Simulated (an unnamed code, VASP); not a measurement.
# Two plane-wave programs on Ta2C

INCAR

```
PREC = Accurate
ENCUT = 520
EDIFF = 1E-6
ISMEAR = -1
SIGMA = 0.05
LREAL = False
LASPH = True
NELM = 100
ALGO = Normal
ISIF = 2
LWAVE = False
LCHARG = True
GGA = PS
LELF = True
LVHAR = True
NBANDS = 20
```

Contents of KPOINTS:

```
regular mesh
0
Gamma
  10 10 6
```

POSCAR

```
Ta2C
1.0
    3.1059000000      0.0000000000      0.0000000000
   -1.5529500000      2.6897883016      0.0000000000
    0.0000000000      0.0000000000      4.9464000000
Ta C
2 1
Direct
    0.6666666667      0.3333333333      0.7479900000
    0.3333333333      0.6666666667      0.2520100000
    0.0000000000      0.0000000000      0.0000000000
```

input.yaml

```yaml
crystal:
  lattice:
    - [3.1059, 0.0, 0.0]
    - [-1.55295, 2.6897883016, 0.0]
    - [0.0, 0.0, 4.9464]
  atoms:
    - { symbol: Ta, position: [0.6666666667, 0.3333333333, 0.74799] }
    - { symbol: Ta, position: [0.3333333333, 0.6666666667, 0.25201] }
    - { symbol: C, position: [0.0, 0.0, 0.0] }
hamiltonian:
  xc: pbesol
  pseudopotentials: { kind: paw }
kpoints:
  mp_grid: { grid: [10, 10, 6] }
scf:
  occupations: { method: fermi_dirac, width: 0.05 }
output:
  forces: true
  stress: true
  eigenvalues: true
  write_density: true
  write_potential: true
  elf: true
  volumetric_format: npy
```

Alike in both runs: task single point; functional PBEsol; k mesh 10 × 10 × 6; occupations fermi-dirac, width 0.05 eV; no spin polarisation.

|  | VASP | unnamed code |
| --- | --- | --- |
| version | VASP 6.6.1 | unnamed code |
| potentials or method | VASP PAW PBE potentials, release 64 (Ta_pv, C) | unnamed-code PAW |
| plane-wave cutoff (eV) | 520 | 420 |
| valence electrons in the cell | 26 | 30 |

|  | VASP | unnamed code | unnamed code less VASP |
| --- | --- | --- | --- |
| gap on the k mesh at the Fermi level (eV) | none | none | - |
| pressure (GPa) | -2.6 | -3.1 | -0.47 |
| traceless stress, the component that is largest in VASP (GPa) | -0.57 | -0.55 | +0.022 |
| rms of the force components (eV/Å) | 0.021 | 0.001 | -0.0204 |

VASP's potentials were made for PBE, not for PBEsol. Atom by atom the forces differ by 0.020 eV/Å (rms over components). A gap of «none» marks a metal or a gap that the smearing closes. VASP's potentials hold 26 valence electrons a cell and the unnamed code's 30, so a difference there can come from the potentials and not from the codes.

Neither program's run includes spin-orbit coupling.

Run times:

|  | VASP | unnamed code |
| --- | --- | --- |
| wall time | not given | 8 s |
| run on | 1 core | 1 thread |
| processor | Intel Xeon 6975P-C (Granite Rapids) | Intel Xeon at 2.3 GHz |
| launch command | `mpirun -np 1 vasp_std > vasp.out` | `dft run input.yaml --threads 1 --pin off --max-ram 3584MiB --backend cpu --events-out ev --progress --plain --runs-dir out` |

Each time is that of a single run on a shared host, so it is rough. A time includes anything else that the run computed. The unnamed code was a development build. These times show the scale of the cost.
